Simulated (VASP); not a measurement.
# RbCmO2 (R-3m) in VASP: further runs, part 2 of 2

VASP 6.6.1.

### Step 3. Single point, PBE, collinear spin

This run uses another cell than the first one, of 18.91 Å³/atom.

Input file INCAR:

```
SYSTEM = RbCmO2
PREC = Accurate ; ENCUT = 520
EDIFF = 1E-7 ; ISMEAR = 0
SIGMA = 0.05 ; LREAL = .False.
LASPH = .True. ; NELM = 150
ALGO = Normal ; ISIF = 2
LWAVE = .False. ; LCHARG = .False.
ISPIN = 2 ; MAGMOM = 0 7.01 0 0
LORBIT = 11 ; LMAXMIX = 6
GGA = PE ; NBANDS = 32
```

Input file KPOINTS:

```
regular mesh
0
Gamma
  8 8 8
  0 0 0
```

Input file POSCAR:

```
RbCmO2
1.0
    1.8173517802      1.0492485395      6.6119454225
   -1.8173517802      1.0492485395      6.6119454225
    0.0000000000     -2.0984970790      6.6119454225
Rb Cm O
1 1 2
Direct
    0.5000000000      0.5000000000      0.5000000000
    0.0000000000      0.0000000000      0.0000000000
    0.2733348709      0.2733348709      0.2733348709
    0.7266651291      0.7266651291      0.7266651291
```

Potentials or basis: VASP PAW PBE potentials, release 64 (Rb_sv, Cm, O).

Launch:

```bash
$ cat potpaw_PBE.64/Rb_sv/POTCAR potpaw_PBE.64/Cm/POTCAR potpaw_PBE.64/O/POTCAR > POTCAR
$ mpirun -np 1 vasp_std > vasp.out
```

OUTCAR:

```text
SYSTEM = RbCmO2
   PREC = Accurate
   ENCUT = 520
   EDIFF = 1E-7
   ISMEAR = 0
   LREAL = .False.
   LASPH = .True.
   NELM = 150
   ISIF = 2
   ISPIN = 2
   LORBIT = 11
   GGA = PE

 ion  position               nearest neighbor table
   1  0.500  0.500  0.500-   3 2.98   4 2.98   3 2.98   3 2.98   4 2.98   4 2.98   2 3.92   2 3.92
                             2 3.92   2 3.92   2 3.92   2 3.92
   2  0.000  0.000  0.000-   4 2.41   3 2.41   4 2.41   4 2.41   3 2.41   3 2.41   1 3.92   1 3.92
                             1 3.92   1 3.92   1 3.92   1 3.92
   3  0.273  0.273  0.273-   2 2.41   2 2.41   2 2.41   1 2.98   1 2.98   1 2.98
   4  0.727  0.727  0.727-   2 2.41   2 2.41   2 2.41   1 2.98   1 2.98   1 2.98

  LATTYP: Found a trigonal (rhomboedric) cell.
 ALAT       =     6.9369670794
 COS(alpha) =     0.8627321820

  Lattice vectors:

 A1 = (   1.8173517802,   1.0492485395,   6.6119454225)
 A2 = (  -1.8173517802,   1.0492485395,   6.6119454225)
[... 1847 lines left out ...]
  Direction    XX          YY          ZZ          XY          YZ          ZX
  --------------------------------------------------------------------------------------
  -------------------------------------------------------------------------------------
  Total       -0.1977690     -0.1977690     -0.1261757      0.0000000      0.0000000      0.0000000
  in kB       -4.1886189     -4.1886189     -2.6723197      0.0000000      0.0000000      0.0000000
  external PRESSURE =      -3.6831858 kB  Pullay stress =       0.0000000 kB

 VOLUME and BASIS-vectors are now :
 -----------------------------------------------------------------------------
  energy-cutoff  :      520.00
  volume of cell :       75.65
      direct lattice vectors                 reciprocal lattice vectors
     1.817351780  1.049248539  6.611945422     0.275125601  0.158843840  0.050413806
    -1.817351780  1.049248539  6.611945422    -0.275125601  0.158843840  0.050413806
     0.000000000 -2.098497079  6.611945422     0.000000000 -0.317687679  0.050413806

 POSITION                                       TOTAL-FORCE (eV/Angst)
 -----------------------------------------------------------------------------------
      0.00000      0.00000      9.91792         0.000000      0.000000     -0.000000
      0.00000      0.00000      0.00000        -0.000000      0.000000     -0.000000
      0.00000      0.00000      5.42183        -0.000000     -0.000000      0.004464
      0.00000      0.00000     14.41401        -0.000000      0.000000     -0.004464
 -----------------------------------------------------------------------------------
    total drift:                               -0.000000     -0.000000     -0.000000

  FREE ENERGIE OF THE ION-ELECTRON SYSTEM (eV)
  ---------------------------------------------------
  free  energy   TOTEN  =       -38.3860833160 eV

  energy  without entropy=      -38.3860833160  energy(sigma->0) =      -38.38608332

 total charge

# of ion       s       p       d       f       tot
--------------------------------------------------
    1        1.946   5.348   0.042   0.000   7.336
    2        2.143   6.325   0.675   7.100  16.243
    3        1.559   3.407   0.000   0.000   4.965
    4        1.559   3.407   0.000   0.000   4.965
--------------------------------------------------
tot          7.206  18.487   0.718   7.100  33.510

 magnetization (x)

# of ion       s       p       d       f       tot
--------------------------------------------------
    1        0.001   0.002   0.004   0.000   0.007
    2        0.020  -0.093   0.089   6.688   6.704
    3        0.000  -0.000   0.000   0.000  -0.000
    4        0.000  -0.000   0.000   0.000  -0.000
--------------------------------------------------
tot          0.021  -0.092   0.094   6.688   6.711
```

stdout:

```text
POSCAR found type information on POSCAR RbCmO
 POSCAR found :  3 types and       4 ions
 scaLAPACK will be used
 LDA part: xc-table for (Slater+PW92), standard interpolation
 POSCAR, INCAR and KPOINTS ok, starting setup
 FFT: planning ... GRIDC
 FFT: planning ... GRID_SOFT
 FFT: planning ... GRID
 WAVECAR not read
 entering main loop
```

Wall time 19 min (1 thread of Intel Xeon Platinum 8559C (Emerald Rapids), shared host); peak memory 0.71 GiB.

Results:

| Property | Result |
| --- | --- |
| Free energy | -38.3861 eV |
| Pressure | -0.4 GPa |
| Largest force | 0.004 eV/Å |
| Band gap on the k mesh | 1.16 eV |
| Net moment | 7.00 μB per cell |
| Site moments | Rb +0.01; Cm +6.70; O -0.00 μB |
| Valence electrons inside the program's atomic spheres | Rb 7.34; Cm 16.24; O 4.96 |

Forces in eV/Å, atoms in the order of the input:
```
Rb   0.000  0.000  0.000
Cm   0.000  0.000  0.000
O    0.000  0.000  0.004
O    0.000  0.000 -0.004
```

Caveat: the magnetic or orbital state may not be the lowest; spin-orbit coupling is left out, which moves the levels of the heavy elements. A k mesh can miss the band edges.

### Step 4. Single point, PBE, collinear spin

This run uses another cell than the first one, of 22.06 Å³/atom.

Input file INCAR:

```
SYSTEM = RbCmO2
  PREC = Accurate
  ENCUT = 520
  EDIFF = 1E-6
  ISMEAR = 0
  SIGMA = 0.05
  LREAL = .False.
  LASPH = .True.
  NELM = 150
  ALGO = Normal
  ISIF = 2
  LWAVE = .False.
  LCHARG = .False.
  ISPIN = 2
  MAGMOM = 0 7 0 0
  LORBIT = 11
  LMAXMIX = 6
  GGA = PE
  NBANDS = 32
```

Input file KPOINTS:

```
Automatic mesh
0
Gamma
  6 6 6
  0 0 0
```

Input file POSCAR:

```
RbCmO2
1.0
    1.9143795933      1.1052675735      6.9499284471
   -1.9143795933      1.1052675735      6.9499284471
    0.0000000000     -2.2105351472      6.9499284471
Rb Cm O
1 1 2
Direct
    0.5000000000      0.5000000000      0.5000000000
    0.0000000000      0.0000000000      0.0000000000
    0.2667000000      0.2667000000      0.2667000000
    0.7333000000      0.7333000000      0.7333000000
```

Launch:

```bash
$ cat potpaw_PBE.64/Rb_sv/POTCAR potpaw_PBE.64/Cm/POTCAR potpaw_PBE.64/O/POTCAR > POTCAR
$ mpirun -np 1 vasp_std > vasp.out
```

Run time: 9 min. Hardware: 1 thread of Intel Xeon Platinum 8559C (Emerald Rapids), shared host; peak memory 0.62 GiB.

The run converged. Its results:

```
Free energy                                           : -37.6049 eV
Pressure                                              : -11.2 GPa
Largest force                                         : 1.735 eV/Å
Band gap on the k mesh                                : 1.57 eV
Net moment                                            : 7.00 μB per cell
Site moments                                          : Rb +0.00; Cm +6.73; O -0.01 μB
Valence electrons inside the program's atomic spheres : Rb 7.32; Cm 15.94; O 4.89
```

Forces on the atoms (eV/Å):
```
Rb   0.000  0.000  0.000
Cm   0.000  0.000  0.000
O    0.000  0.000  1.735
O    0.000  0.000 -1.735
```

Stress tensor (GPa, compression positive):
```
-11.25   0.00   0.00
  0.00 -11.25   0.00
  0.00   0.00 -11.12
```

Levels at points of the mesh, in eV from the valence-band top:
Spin up:
```
           k point  band 20  band 21  band 22  band 23  band 24  band 25  band 26  band 27
(0.00, 0.00, 0.00)    -1.28    -0.06     0.00     0.00     1.57     4.14     4.20     4.20
(0.50, 0.00, 0.00)    -1.40    -1.34    -0.53    -0.41     2.78     4.59     4.93     5.97
(0.50, 0.50, 0.00)    -1.40    -1.21    -0.33    -0.33     2.33     4.49     5.22     6.24
(0.50, 0.50, 0.50)    -1.28    -0.38    -0.06    -0.06     2.83     3.74     4.14     4.29
```
Spin down:
| k point | band 14 | band 15 | band 16 | band 17 | band 18 | band 19 |
| --- | --- | --- | --- | --- | --- | --- |
| (0.00, 0.00, 0.00) | -1.21 | -1.15 | -1.15 | 1.98 | 2.14 | 2.49 |
| (0.50, 0.00, 0.00) | -1.52 | -1.42 | -1.24 | 2.32 | 2.33 | 2.45 |
| (0.50, 0.50, 0.00) | -1.31 | -1.15 | -1.14 | 2.33 | 2.33 | 2.47 |
| (0.50, 0.50, 0.50) | -1.70 | -1.22 | -1.22 | 2.10 | 2.48 | 2.48 |

Caveat: the magnetic or orbital state may not be the lowest; the cell stands under tension; spin-orbit coupling is left out, which moves the levels of the heavy elements; forces of over 1 eV/Å act on the atoms, so gaps and moduli don't describe the material at rest.

### Step 5. The runs side by side

| cell | k mesh | gap on the mesh (eV) | pressure (GPa) | moment (μB) | largest force (eV/Å) |
| --- | --- | --- | --- | --- | --- |
| a = 6.925 Å, angles 30.4°, 4 atoms, atomic positions A | 8 × 8 × 8 | 1.18 | -0.1 | 7.00 | 0.01 |
| a = 6.937 Å, angles 30.4°, 4 atoms, atomic positions B | 8 × 8 × 8 | 1.16 | -0.4 | 7.00 | - |
| a = 7.293 Å, angles 30.4°, 4 atoms, atomic positions C | 6 × 6 × 6 | 1.57 | -11.2 | 7.00 | 1.73 |

Alike in all rows: task single point; level PBE; potentials or basis VASP PAW PBE potentials, release 64 (Rb_sv, Cm, O); spin collinear; cutoff (eV) 520; smearing gaussian 0.05 eV.

Caveats: the magnetic or orbital state may not be the lowest; spin-orbit coupling is left out, which moves the levels of the heavy elements; the cell stands under tension (at least some runs); forces of over 1 eV/Å act on the atoms, so gaps and moduli don't describe the material at rest (at least some runs).

Absolute energies hang on the potentials; compare differences alone.
